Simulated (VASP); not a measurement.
A run of VASP 6.6.1:

Contents of INCAR:

```
PREC = Accurate ; ENCUT = 400
EDIFF = 1E-8 ; ISMEAR = 1
SIGMA = 0.025 ; LREAL = F
LASPH = T ; NELM = 120
ALGO = Normal ; ISIF = 2
LWAVE = F ; LCHARG = F
GGA = PE ; LEFG = T
NBANDS = 12 ; GGA_COMPAT = F
```

Contents of KPOINTS:

```
Automatic mesh
0
Gamma
  14 14 14
```

POSCAR

```
Ta
1.0
    0.0000000000      2.0685896790      2.0685896790
    2.0685896790      0.0000000000      2.0685896790
    2.0685896790      2.0685896790      0.0000000000
Ta
1
Direct
    0.0000000000      0.0000000000      0.0000000000
```

Potentials or basis: VASP PAW PBE potentials, release 64 (Ta_pv).

Run with:

```sh
$ cat potpaw_PBE.64/Ta_pv/POTCAR > POTCAR
$ mpirun -np 1 vasp_std > vasp.out
```

Hardware: 1 thread of Intel Xeon 8481C, with other jobs on the host.

Task: How long does it take, and how much memory?

Result: Run time: 16 s on 1 thread of Intel Xeon 8481C, with other jobs on the host, peak memory 0.13 GiB. Counts: scf iterations 14, k points 104.
